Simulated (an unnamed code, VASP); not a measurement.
# WSe2 in VASP and in the unnamed code

The input INCAR:

```
PREC = Accurate
ENCUT = 520
EDIFF = 1E-6
ISMEAR = 0
SIGMA = 0.05
LREAL = False
LASPH = True
NELM = 80
ALGO = Normal
ISIF = 2
LWAVE = False
LCHARG = False
GGA = PE
IVDW = 12
NBANDS = 35
```

The input KPOINTS:

```
regular mesh
0
Gamma
  9 9 2
```

The input POSCAR:

```
WSe2
1.0
   -3.2789854852      0.0000000000      0.0000000000
   -1.6394927426     -2.8396847288      0.0000000000
   -0.9563707665     -1.1832019703     14.0112373504
W Se
2 4
Direct
   -0.0625000000     -0.3125000000      0.7500000000
   -0.0208333333     -0.1041666667      0.2500000000
    0.2608102978     -0.0292818443      0.8702764262
    0.3024769645      0.1790514891      0.3702764262
    0.3225230355      0.2792818442      0.1297235738
    0.2808563688      0.0709485109      0.6297235738
```

Input for the unnamed code:

```yaml
crystal:
  lattice:
    - [-3.2789854852, 0.0, 0.0]
    - [-1.6394927426, -2.8396847288, 0.0]
    - [-0.9563707665, -1.1832019703, 14.0112373504]
  atoms:
    - { symbol: W, position: [-0.0625, -0.3125, 0.75] }
    - { symbol: W, position: [-0.0208333333, -0.1041666667, 0.25] }
    - { symbol: Se, position: [0.2608102978, -0.0292818443, 0.8702764262] }
    - { symbol: Se, position: [0.3024769645, 0.1790514891, 0.3702764262] }
    - { symbol: Se, position: [0.3225230355, 0.2792818442, 0.1297235738] }
    - { symbol: Se, position: [0.2808563688, 0.0709485109, 0.6297235738] }
basis:
  ecutwfc: 420
kpoints:
  mp_grid: { grid: [9, 9, 2] }
hamiltonian:
  xc: pbe
  pseudopotentials: { kind: paw, paw: { folder: soft_1 } }
  dispersion: d3bj
scf:
  occupations: { method: gaussian, width: 0.05 }
output:
  forces: true
  stress: true
  eigenvalues: true
  write_density: true
  write_potential: true
  elf: true
  volumetric_format: npy
```

Alike in both runs: task single point; functional PBE; dispersion D3(BJ); k mesh 9 × 9 × 2; occupations gaussian, width 0.05 eV; no spin polarisation.

```csv
,VASP,unnamed code
version,VASP 6.6.1,unnamed code
potentials or method,"VASP PAW PBE potentials, release 64 (W_sv, Se)","scalar-relativistic, plane waves, PAW"
plane-wave cutoff (eV),520,420
valence electrons in the cell,52,92
```

The unnamed code gave:

```
gap on the k mesh at the Fermi level (eV)                     : 1.38
least direct gap on the mesh (eV)                             : 1.66
pressure (GPa)                                                : -0.2
traceless stress, the component that is largest in VASP (GPa) : -0.48
rms of the force components (eV/Å)                            : 0.036
```

**Question.** Which values does VASP return?

**Answer.** gap on the k mesh at the Fermi level (eV): 1.37; least direct gap on the mesh (eV): 1.66; pressure (GPa): 0.1; traceless stress, the component that is largest in VASP (GPa): -0.39; rms of the force components (eV/Å): 0.054.

Atom by atom the forces differ by 0.023 eV/Å (rms over components). VASP's potentials hold 52 valence electrons a cell and the unnamed code's 92, so a difference there can come from the potentials and not from the codes.

Spin-orbit coupling is off throughout.

Time and hardware:

|  | VASP | unnamed code |
| --- | --- | --- |
| wall time | not given | 77 s |
| run on | 1 core | 2 threads |
| processor | Intel Xeon Platinum 8488C (Sapphire Rapids) | Arm Neoverse N1 |
| launch command | `mpirun -np 1 vasp_std > vasp.out` | `dft run input.yaml --threads 2 --pin off --max-ram 4096MiB --backend cpu --events-out ev --progress --plain --runs-dir out` |

Each time is that of a single run on a host shared with other jobs, which can slow it. A run may also have computed things that aren't shown. The unnamed code was a development build. These times show the scale of the cost.
